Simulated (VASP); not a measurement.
Here is a VASP 6.6.1 calculation.

File INCAR:

```
ALGO = Normal
EDIFF = 1E-6
ENCUT = 600
GGA = PE
GGA_COMPAT = False
ISIF = 2
ISMEAR = 0
LASPH = True
LCHARG = False
LREAL = False
LWAVE = False
NBANDS = 46
NELM = 120
PREC = Accurate
SIGMA = 0.15
```

The input KPOINTS:

```
k-points
0
Gamma
  3 3 3
```

The input POSCAR:

```
Ga2PN
1.0
   -2.5220314219      2.5220314219      4.9449510328
    2.5220314219     -2.5220314219      4.9449510328
    2.5220314219      2.5220314219     -4.9449510328
Ga P N
4 2 2
Direct
    0.5674591597      0.6250000000      0.4424591597
    0.1825408403      0.1250000000      0.5575408403
    0.8750000000      0.4325408403      0.0575408403
    0.3750000000      0.8174591597      0.9424591597
    0.0000000000      0.0000000000      0.0000000000
    0.7500000000      0.2500000000      0.5000000000
    0.5000000000      0.5000000000      0.0000000000
    0.2500000000      0.7500000000      0.5000000000
```

Potentials or basis: VASP PAW PBE potentials, release 64 (Ga_d, P, N).

Launch:

```bash
$ cat potpaw_PBE.64/Ga_d/POTCAR potpaw_PBE.64/P/POTCAR potpaw_PBE.64/N/POTCAR > POTCAR
$ mpirun -np 1 vasp_std > vasp.out
```

Problem. What does it give for the pressure?

Solution. 0.0 GPa.

Problem. Predict the largest force.

Solution. 0.028 eV/Å.

Problem. Predict the band gap on the k mesh.

Solution. 1.14 eV.

Forces in eV/Å, atoms in the order of the input:
```
Ga   0.000  0.028  0.000
Ga   0.000 -0.028  0.000
Ga  -0.028  0.000  0.000
Ga   0.028  0.000  0.000
P    0.000  0.000  0.000
P    0.000  0.000  0.000
N    0.000  0.000  0.000
N    0.000  0.000  0.000
```

Caveat: the k points lie up to 0.47 Å⁻¹ apart.

The PBE single point behind this (8 atoms in its input) took 51 s on one MPI rank of Intel Xeon 8481C. The host was shared with other jobs.
